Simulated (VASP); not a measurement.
# HfTe2H in VASP: a series of runs, part 2 of 2

VASP 6.6.1.

## Step 3: Single point, PBE+D3(BJ), collinear spin

The input, INCAR:

```
ALGO = Normal
DIPOL = 0.5 0.5 0.344
EDIFF = 1E-6
ENCUT = 400
GGA = PE
GGA_COMPAT = F
IDIPOL = 3
ISIF = 2
ISMEAR = 0
ISPIN = 2
IVDW = 12
LASPH = T
LCHARG = T
LDIPOL = T
LELF = T
LMAXMIX = 4
LORBIT = 11
LREAL = F
LVACPOTAV = T
LVHAR = T
LWAVE = F
MAGMOM = 0 0 0 1
NBANDS = 24
NELM = 200
NELMDL = -8
PREC = Accurate
SIGMA = 0.1
```

The input, KPOINTS:

```
k-points
0
Gamma
  9 9 1
```

The input, POSCAR:

```
HfTe2H
1.0
    3.9048266119      0.0000000000      0.0000000000
   -1.9524133059      3.3816790433      0.0000000000
    0.0000000000      0.0000000000     19.0899901584
Hf Te H
1 2 1
Direct
    0.0000000000      0.0000000000      0.3035619731
    0.3333333333      0.6666666666      0.3975900509
    0.6666666667      0.3333333333      0.2095338953
    0.6666666667      0.8333333333      0.4668562565
```

Potentials or basis: VASP PAW PBE potentials, release 64 (Hf_pv, Te, H).

The run is started by

```
cat potpaw_PBE.64/Hf_pv/POTCAR potpaw_PBE.64/Te/POTCAR potpaw_PBE.64/H/POTCAR > POTCAR
mpirun -np 1 vasp_std > vasp.out
```

OUTCAR:

```text
EDIFF = 1E-6
   ENCUT = 400
   GGA = PE
   ISIF = 2
   ISMEAR = 0
   ISPIN = 2
   IVDW = 12
   LASPH = T
   LORBIT = 11
   LREAL = F
   NELM = 200
   NELMDL = -8
   PREC = Accurate
 IVDW          = 12

 ion  position               nearest neighbor table
   1  0.000  0.000  0.304-   3 2.88   2 2.88   2 2.88   3 2.88   2 2.88   3 2.88
   2  0.333  0.667  0.398-   4 1.74   1 2.88   1 2.88   1 2.88
   3  0.667  0.333  0.210-   1 2.88   1 2.88   1 2.88
   4  0.667  0.833  0.467-   2 1.74

  LATTYP: Found a hexagonal cell.
 ALAT       =     3.9048266119
 C/A-ratio  =     4.8888189043

  Lattice vectors:

 A1 = (   3.9048266119,   0.0000000000,   0.0000000000)
 A2 = (  -1.9524133059,   3.3816790433,   0.0000000000)
 A3 = (   0.0000000000,   0.0000000000,  19.0899901584)

Analysis of symmetry for initial positions (statically):
=====================================================================
 Subroutine PRICEL returns:
 Original cell was already a primitive cell.

 Routine SETGRP: Setting up the symmetry group for a
 hexagonal supercell.

 Subroutine GETGRP returns: Found  2 space group operations
 (whereof  2 operations were pure point group operations)
 out of a pool of 24 trial point group operations.

The static configuration has the point symmetry C_1h.

Analysis of symmetry for dynamics (positions and initial velocities):
=====================================================================
 Subroutine PRICEL returns:
 Original cell was already a primitive cell.

 Routine SETGRP: Setting up the symmetry group for a
 hexagonal supercell.

 Subroutine GETGRP returns: Found  2 space group operations
 (whereof  2 operations were pure point group operations)
 out of a pool of 24 trial point group operations.

The dynamic configuration has the point symmetry C_1h.

Analysis of structural, dynamic, and magnetic symmetry:
[... 169 lines left out ...]
 val. band max:       -0.2944118069   @ k =   0.2222   0.2222   0.0000
 cond. band min:      -0.2744112831   @ k =  -0.3333   0.2222   0.0000
 fundamental gap:      0.0200005238
 Fermi energy:        -0.2826543861

 spin component 1

 k-point     1 :       0.0000    0.0000    0.0000
  band No.  band energies     occupation
      1     -31.9273      1.00000
      2     -31.9077      1.00000
      3     -31.9025      1.00000
      4     -13.4980      1.00000
      5     -11.8705      1.00000
      6      -6.8169      1.00000
[... 613 lines left out ...]
     22       6.5953      0.00000
     23       6.9143      0.00000

 [... further k-points ...]

 spin component 2

 k-point     1 :       0.0000    0.0000    0.0000
  band No.  band energies     occupation
      1     -31.9273      1.00000
      2     -31.9077      1.00000
      3     -31.9025      1.00000
      4     -13.4980      1.00000
      5     -11.8705      1.00000
      6      -6.8169      1.00000
[... 613 lines left out ...]
     22       6.6008      0.00000
     23       6.9276      0.00000

 [... further k-points ...]

 [bands above 23 left out]

------------------------ aborting loop because EDIFF is reached ----------------------------------------

 Edisp (eV)   -0.98565

 E8    (eV) :    -0.4890

  FORCE on cell =-STRESS in cart. coord.  units (eV):
  Direction    XX          YY          ZZ          XY          YZ          ZX
  --------------------------------------------------------------------------------------
  -------------------------------------------------------------------------------------
  Total      -0.04403     0.48174    -0.05237    -0.45534    -0.38601    -0.66859
  in kB      -0.27987     3.06188    -0.33285    -2.89404    -2.45341    -4.24944
  external pressure =        0.82 kB  Pullay stress =        0.00 kB

 VOLUME and BASIS-vectors are now :
 -----------------------------------------------------------------------------
  energy-cutoff  :      400.00
  volume of cell :      252.08
      direct lattice vectors                 reciprocal lattice vectors
     3.904826612  0.000000000  0.000000000     0.256093317  0.147855546  0.000000000
    -1.952413306  3.381679043  0.000000000     0.000000000  0.295711091  0.000000000
     0.000000000  0.000000000 19.089990158     0.000000000  0.000000000  0.052383474

 POSITION                                       TOTAL-FORCE (eV/Angst)
 -----------------------------------------------------------------------------------
      0.00000      0.00000      5.79500         0.400144      0.231024     -0.809909
      0.00000      2.25445      7.58999        -0.125461     -0.072435      0.363089
      1.95241      1.12723      4.00000        -0.083990     -0.048492      0.410990
      0.97621      2.81807      8.91228        -0.190693     -0.110097      0.035830
 -----------------------------------------------------------------------------------
    total drift:                               -0.000015     -0.000009     -0.000142

  FREE ENERGIE OF THE ION-ELECTRON SYSTEM (eV)
  ---------------------------------------------------
  free  energy   TOTEN  =       -21.3428939810 eV

  energy  without entropy=      -21.3282998214  energy(sigma->0) =      -21.33559690

 vacuum level on the upper side and lower side of the slab         3.181         4.174

 total charge

# of ion       s       p       d       tot
------------------------------------------
    1        0.294   6.359   1.540   8.194
    2        1.343   2.085   0.068   3.496
    3        1.374   2.030   0.036   3.440
    4        0.487   0.013   0.000   0.500
--------------------------------------------------
tot          3.499  10.487   1.643  15.630

 magnetization (x)

# of ion       s       p       d       tot
------------------------------------------
    1        0.000   0.000   0.000   0.000
    2        0.000  -0.000   0.000   0.000
    3        0.000  -0.000   0.000  -0.000
    4        0.000  -0.000   0.000   0.000
--------------------------------------------------
tot          0.000  -0.000   0.000   0.000
```

OSZICAR:

```text
N       E                     dE             d eps       ncg     rms          rms(c)
DAV:   1     0.774404328841E+02    0.77440E+02   -0.84856E+03  2808   0.584E+02
DAV:   2    -0.132582454446E+02   -0.90699E+02   -0.87901E+02  3120   0.132E+02
DAV:   3    -0.199947067428E+02   -0.67365E+01   -0.66690E+01  3304   0.316E+01
[... 24 lines left out ...]
DAV:  28    -0.203572225060E+02   -0.23353E-04   -0.10340E-06  2744   0.310E-03    0.259E-03
DAV:  29    -0.203572304043E+02   -0.78983E-05   -0.33017E-07  2648   0.173E-03    0.132E-03
DAV:  30    -0.203572369388E+02   -0.65345E-05   -0.38173E-07  2456   0.157E-03    0.861E-04
DAV:  31    -0.203572399101E+02   -0.29714E-05   -0.14985E-07  2320   0.974E-04    0.842E-04
DAV:  32    -0.203572408545E+02   -0.94437E-06   -0.89484E-08  2264   0.735E-04
   1 F= -.21342894E+02 E0= -.21335597E+02  d E =-.145942E-01  mag=     0.0001
```

It took 18 min on 1 thread of Intel Xeon 8259CL, shared host; peak memory 0.48 GiB.

What came out:

| Item | Value |
| --- | --- |
| Free energy | -21.3429 eV |
| Largest force | 0.932 eV/Å |
| Net moment | 0.00 μB per cell |
| Valence electrons inside the program's atomic spheres | Hf 8.19; Te 3.50, 3.44; H 0.50 |
| Dispersion energy per atom | -0.246 eV |

Forces in eV/Å, atoms in the order of the input:
```
Hf   0.400  0.231 -0.810
Te  -0.125 -0.072  0.363
Te  -0.084 -0.048  0.411
H   -0.191 -0.110  0.036
```

Levels at points of the mesh, in eV from the Fermi level:
Spin up:
```tsv
k point	band 9	band 10	band 11	band 12	band 13	band 14
(0.00, 0.00, 0.00)	-2.40	-0.60	-0.10	0.32	0.69	0.70
```
Spin down:
| k point | band 8 | band 9 | band 10 | band 11 | band 12 | band 13 | band 14 | band 15 |
| --- | --- | --- | --- | --- | --- | --- | --- | --- |
| (0.00, 0.00, 0.00) | -2.42 | -2.40 | -0.60 | -0.10 | 0.32 | 0.69 | 0.70 | 1.91 |

Caveat: spin-orbit coupling is left out, which moves the levels of the heavy elements.
